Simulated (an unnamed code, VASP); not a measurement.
# Two plane-wave programs on AlGa3N4

```
Al Ga N
1.0
     4.44227   -0.01773   -0.02067
    -0.01773    4.41683    0.01756
    -0.02067    0.01756    4.50853
Al Ga N
1 3 4
Direct
  0.02345 0.01037 0.04831
  0.50636 0.50960 0.00529
  0.46073 0.99021 0.51111
  0.05399 0.50363 0.56054
  0.74316 0.75198 0.22539
  0.77533 0.29405 0.67257
  0.21523 0.71222 0.73917
  0.22176 0.22793 0.23762
```

Change from the starting cell: all atoms moved at random (sigma 0.15 Å a component), cell strained at random (sigma 0.01).

Alike in both runs: task single point; functional PBEsol; k mesh 6 × 6 × 6; occupations gaussian, width 0.05 eV; no spin polarisation.

```csv
,VASP,unnamed code
version,VASP 6.6.1,unnamed code
potentials or method,"VASP PAW PBE potentials, release 64 (Al, Ga_d, N)","scalar-relativistic, plane waves, PAW"
plane-wave cutoff (eV),520,420
valence electrons in the cell,62,62
```

|  | VASP | unnamed code | unnamed code less VASP |
| --- | --- | --- | --- |
| gap on the k mesh at the Fermi level (eV) | 1.35 | 1.35 | +0.001 |
| least direct gap on the mesh (eV) | 1.49 | 1.49 | +0.001 |
| pressure (GPa) | 34.8 | 35.1 | +0.29 |
| traceless stress, the component that is largest in VASP (GPa) | 40.81 | 41.13 | +0.319 |
| rms of the force components (eV/Å) | 8.447 | 8.498 | +0.0514 |

VASP's potentials were made for PBE, not for PBEsol. Atom by atom the forces differ by 0.090 eV/Å (rms over components). Both programs put the cell under a high pressure, so it lies far from rest at this level.

Time and hardware:

|  | VASP | unnamed code |
| --- | --- | --- |
| wall time | not given | 36 s |
| run on | 1 core | 2 threads |
| processor | Intel Xeon Platinum 8488C (Sapphire Rapids) | Intel Xeon at 2.5 GHz (Skylake/Cascade Lake) |
| launch command | `mpirun -np 1 vasp_std > vasp.out` | `dft run input.yaml --threads 2 --pin off --max-ram 5120MiB --backend cpu --events-out ev --progress --plain --runs-dir out` |

Each run was timed once on a host shared with other jobs, which can slow it. A time includes anything else that the run computed. The unnamed code was a development build. These times show the scale of the cost.
